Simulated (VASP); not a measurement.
# FeS2 (Pnnm) in VASP: further runs

FeS2 is run at these levels: PBE+U; tasks: single point, relaxation of shape and atoms at fixed volume.

All numbers are computed with VASP 6.6.1; they aren't measurements. Logs are shortened: lines on timing, memory, paths and dates and some standing lists are left out, and cuts for length are marked.

## Step 1: The cell of the first run

The structure is orthorhombic, space group Pnnm (No. 58). Conventional cell: a = 4.475 Å, b = 5.502 Å, c = 3.459 Å, α = 90.00°, β = 90.00°, γ = 90.00°. Fe (site symmetry 2/m) has 6 S at 2.28 to 2.30 Å within 3.0 Å. Within 2.8 Å of S (site symmetry m) lie 1 S at 2.14 Å and 3 Fe at 2.28 to 2.30 Å.

## Step 2: Single point, PBE+U, collinear spin, zero start (14.19 Å³/atom)

Contents of INCAR:

```
SYSTEM = FeS2
PREC = Accurate
ENCUT = 600
EDIFF = 1E-6
ISMEAR = 0
SIGMA = 0.05
LREAL = .FALSE.
LASPH = .TRUE.
NELM = 200
ALGO = Normal
ISIF = 2
LWAVE = .FALSE.
LCHARG = .TRUE.
ISPIN = 2
MAGMOM = 0 0 0 0 0 0
LORBIT = 11
LMAXMIX = 4
LDAU = .TRUE.
LDAUTYPE = 2
LDAUL = 2 -1
LDAUU = 4 0
LDAUJ = 0 0
LDAUPRINT = 1
GGA = PE
LELF = .TRUE.
LVHAR = .TRUE.
NBANDS = 33
GGA_COMPAT = .FALSE.
```

Contents of KPOINTS:

```
Automatic mesh
0
G
  6 4 6
  0 0 0
```

Contents of POSCAR:

```
FeS2
1.0
    4.4749347827      0.0000000000      0.0000000000
    0.0000000000      5.5016225487      0.0000000000
    0.0000000000      0.0000000000      3.4592135709
Fe S
2 4
Direct
    0.0000000000      0.0000000000      0.0000000000
    0.5000000000      0.5000000000      0.5000000000
    0.1920857608      0.3838914434      0.0000000000
    0.3079142392      0.8838914434      0.5000000000
    0.8079142392      0.6161085566      0.0000000000
    0.6920857608      0.1161085566      0.5000000000
```

Potentials or basis: VASP PAW PBE potentials, release 64 (Fe, S).

The run is started by

```bash
> cat potpaw_PBE.64/Fe/POTCAR potpaw_PBE.64/S/POTCAR > POTCAR
> mpirun -np 1 vasp_std > vasp.out
```

OUTCAR:

```text
SYSTEM = FeS2
   PREC = Accurate
   ENCUT = 600
   EDIFF = 1E-6
   ISMEAR = 0
   LREAL = .FALSE.
   LASPH = .TRUE.
   NELM = 200
   ISIF = 2
   ISPIN = 2
   LORBIT = 11
   GGA = PE

 ion  position               nearest neighbor table
   1  0.000  0.000  0.000-   3 2.28   5 2.28   4 2.30   6 2.30   4 2.30   6 2.30
   2  0.500  0.500  0.500-   4 2.28   6 2.28   5 2.30   3 2.30   3 2.30   5 2.30
   3  0.192  0.384  0.000-   5 2.14   1 2.28   2 2.30   2 2.30
   4  0.308  0.884  0.500-   6 2.14   2 2.28   1 2.30   1 2.30
   5  0.808  0.616  0.000-   3 2.14   1 2.28   2 2.30   2 2.30
   6  0.692  0.116  0.500-   4 2.14   2 2.28   1 2.30   1 2.30

  LATTYP: Found a simple orthorhombic cell.
 ALAT       =     3.4592135709
 B/A-ratio  =     1.2936277830
 C/A-ratio  =     1.5904258109

  Lattice vectors:

 A1 = (   0.0000000000,   0.0000000000,   3.4592135709)
 A2 = (   4.4749347827,   0.0000000000,   0.0000000000)
 A3 = (   0.0000000000,   5.5016225487,   0.0000000000)

Analysis of symmetry for initial positions (statically):
=====================================================================
 Subroutine PRICEL returns:
 Original cell was already a primitive cell.

 Routine SETGRP: Setting up the symmetry group for a
 simple orthorhombic supercell.

 Subroutine GETGRP returns: Found  8 space group operations
 (whereof  4 operations were pure point group operations)
 out of a pool of  8 trial point group operations.

The static configuration has the point symmetry C_2h.
 The point group associated with its full space group is D_2h.

Analysis of symmetry for dynamics (positions and initial velocities):
=====================================================================
 Subroutine PRICEL returns:
 Original cell was already a primitive cell.

 Routine SETGRP: Setting up the symmetry group for a
 simple orthorhombic supercell.

 Subroutine GETGRP returns: Found  8 space group operations
 (whereof  4 operations were pure point group operations)
 out of a pool of  8 trial point group operations.

The dynamic configuration has the point symmetry C_2h.
 The point group associated with its full space group is D_2h.

[... 227 lines left out ...]
  o =  0.8578  v =  0.0000  0.0000  0.0000  0.0000  0.0000  0.0000  0.9231  0.0000 -0.3845 -0.0000      0.0000  0.0000  0.0000  0.0000  0.0000  0.0000  0.0000  0.0000  0.0000  0.0000
  o =  0.8578  v =  0.0000  0.9231 -0.0000 -0.3845 -0.0000  0.0000  0.0000  0.0000  0.0000  0.0000      0.0000  0.0000  0.0000  0.0000  0.0000  0.0000  0.0000  0.0000  0.0000  0.0000
  o =  0.9110  v =  0.0000  0.0000  0.0000  0.0000  0.0000 -0.4864 -0.0000  0.8552  0.0000 -0.1789      0.0000  0.0000  0.0000  0.0000  0.0000  0.0000  0.0000  0.0000  0.0000  0.0000
  o =  0.9110  v =  0.4864 -0.0000 -0.8552  0.0000  0.1789  0.0000  0.0000  0.0000  0.0000  0.0000      0.0000  0.0000  0.0000  0.0000  0.0000  0.0000  0.0000  0.0000  0.0000  0.0000

 number of electron      40.0000018 magnetization       0.0000000

 Free energy of the ion-electron system (eV)
  ---------------------------------------------------
  ext. energy  EPLUGINS =         0.00000000
  ---------------------------------------------------
  free energy    TOTEN  =       -28.89589943 eV

  energy without entropy =      -28.89589943  energy(sigma->0) =      -28.89589943

 E-fermi :   6.9938     XC(G=0): -11.4375

 val. band max:        6.7795761670   @ k =   0.5000   0.0000   0.0000
 cond. band min:       8.5643118904   @ k =   0.0000   0.5000   0.0000
 fundamental gap:      1.7847357234
 Fermi energy:         6.9937660487

 spin component 1

 k-point     1 :       0.0000    0.0000    0.0000
  band No.  band energies     occupation
      1      -9.4768      1.00000
      2      -7.5847      1.00000
      3      -4.9192      1.00000
      4      -4.2869      1.00000
      5      -0.1821      1.00000
      6       1.2717      1.00000
[... 1673 lines left out ...]
     31      15.4900      0.00000
     32      15.4900      0.00000

 [... further k-points ...]

 [bands above 32 left out]

------------------------ aborting loop because EDIFF is reached ----------------------------------------

  FORCE on cell =-STRESS in cart. coord.  units (eV):
  Direction    XX          YY          ZZ          XY          YZ          ZX
  --------------------------------------------------------------------------------------
  -------------------------------------------------------------------------------------
  Total        0.2502013     -0.0158852     -0.0877095     -0.0000000      0.0000000      0.0000000
  in kB        4.7070119     -0.2988470     -1.6500702     -0.0000000      0.0000000      0.0000000
  external PRESSURE =       0.9193649 kB  Pullay stress =       0.0000000 kB

 VOLUME and BASIS-vectors are now :
 -----------------------------------------------------------------------------
  energy-cutoff  :      600.00
  volume of cell :       85.16
      direct lattice vectors                 reciprocal lattice vectors
     4.474934783  0.000000000  0.000000000     0.223466944  0.000000000  0.000000000
     0.000000000  5.501622549  0.000000000     0.000000000  0.181764560  0.000000000
     0.000000000  0.000000000  3.459213571     0.000000000  0.000000000  0.289083047

 POSITION                                       TOTAL-FORCE (eV/Angst)
 -----------------------------------------------------------------------------------
      0.00000      0.00000      0.00000         0.000000      0.000000      0.000000
      2.23747      2.75081      1.72961         0.000000      0.000000      0.000000
      0.85957      2.11203      0.00000         0.000806     -0.009390      0.000000
      1.37790      4.86284      1.72961        -0.000806     -0.009390      0.000000
      3.61536      3.38960      0.00000        -0.000806      0.009390     -0.000000
      3.09704      0.63879      1.72961         0.000806      0.009390      0.000000
 -----------------------------------------------------------------------------------
    total drift:                                0.000000      0.000000      0.000000

  FREE ENERGIE OF THE ION-ELECTRON SYSTEM (eV)
  ---------------------------------------------------
  free  energy   TOTEN  =       -28.8958994304 eV

  energy  without entropy=      -28.8958994304  energy(sigma->0) =      -28.89589943

 total charge

# of ion       s       p       d       tot
------------------------------------------
    1        0.398   0.564   6.509   7.471
    2        0.398   0.564   6.509   7.471
    3        1.340   2.334   0.000   3.674
    4        1.340   2.334   0.000   3.674
    5        1.340   2.334   0.000   3.674
    6        1.340   2.334   0.000   3.674
--------------------------------------------------
tot          6.155  10.466  13.018  29.639

 magnetization (x)

# of ion       s       p       d       tot
------------------------------------------
    1       -0.000   0.000   0.000   0.000
    2       -0.000   0.000   0.000   0.000
    3       -0.000   0.000   0.000  -0.000
    4       -0.000   0.000   0.000  -0.000
    5       -0.000   0.000   0.000  -0.000
    6       -0.000   0.000   0.000  -0.000
--------------------------------------------------
tot         -0.000   0.000   0.000   0.000
```

OSZICAR:

```text
N       E                     dE             d eps       ncg     rms          rms(c)
DAV:   1     0.356005458894E+03    0.35601E+03   -0.19026E+04  6344   0.140E+03
DAV:   2     0.991982844047E+01   -0.34609E+03   -0.32389E+03  6515   0.323E+02
DAV:   3    -0.272575087256E+02   -0.37177E+02   -0.35189E+02  7720   0.116E+02
DAV:   4    -0.289683118480E+02   -0.17108E+01   -0.16924E+01  7934   0.248E+01
DAV:   5    -0.290353635253E+02   -0.67052E-01   -0.66999E-01  8633   0.494E+00    0.251E+01
DAV:   6    -0.348701032355E+02   -0.58347E+01   -0.28944E+01  7954   0.805E+01    0.264E+01
DAV:   7    -0.279307970948E+02    0.69393E+01   -0.22880E+01  7570   0.850E+01    0.965E+00
DAV:   8    -0.286712209692E+02   -0.74042E+00   -0.25295E+00  8513   0.802E+00    0.398E+00
DAV:   9    -0.287792800168E+02   -0.10806E+00   -0.38072E-01  8781   0.675E+00    0.153E+00
DAV:  10    -0.288711352565E+02   -0.91855E-01   -0.16976E-01  9426   0.261E+00    0.677E-01
DAV:  11    -0.288936725435E+02   -0.22537E-01   -0.32778E-02  9496   0.123E+00    0.351E-01
DAV:  12    -0.288952407159E+02   -0.15682E-02   -0.36880E-03  8646   0.435E-01    0.216E-01
DAV:  13    -0.288958729320E+02   -0.63222E-03   -0.13854E-03  9583   0.246E-01    0.711E-02
DAV:  14    -0.288958990667E+02   -0.26135E-04   -0.11520E-04  8339   0.773E-02    0.364E-02
DAV:  15    -0.288958966373E+02    0.24294E-05   -0.24553E-05  9203   0.320E-02    0.163E-02
DAV:  16    -0.288958986045E+02   -0.19672E-05   -0.46863E-06  6917   0.201E-02    0.735E-03
DAV:  17    -0.288958994304E+02   -0.82586E-06   -0.12946E-06  4138   0.875E-03
   1 F= -.28895899E+02 E0= -.28895899E+02  d E =-.421324E-11  mag=     0.0000
```

Run time: 9 min. Hardware: 1 thread of Oxide Virtual Turin-like, shared host; peak memory 0.36 GiB.

What came out:

```yaml
Free_energy: -28.8959 eV
Pressure: 0.1 GPa
Largest_force: 0.009 eV/Å
Band_gap_on_the_k_mesh: 1.78 eV (least direct gap 2.25 eV)
Net_moment: 0.00 μB per cell
Valence_electrons_inside_the_program's_atomic_spheres: Fe 7.47; S 3.67
```

Forces on the atoms (eV/Å):
```
Fe   0.000  0.000  0.000
Fe   0.000  0.000  0.000
S    0.001 -0.009  0.000
S   -0.001 -0.009  0.000
S   -0.001  0.009  0.000
S    0.001  0.009  0.000
```

Stress tensor (GPa, compression positive):
```
 0.47  0.00  0.00
 0.00 -0.03  0.00
 0.00  0.00 -0.17
```

Eigenvalues of the final occupation matrices:
```
    site  spin  trace               eigenvalues
site 1 d     1   3.27  0.31 0.34 0.85 0.86 0.91
site 1 d     2   3.27  0.31 0.34 0.85 0.86 0.91
site 2 d     1   3.27  0.31 0.34 0.85 0.86 0.91
site 2 d     2   3.27  0.31 0.34 0.85 0.86 0.91
```

Caveat: no moment was typed at the start, so none could form.

[end of part 1 of 2]
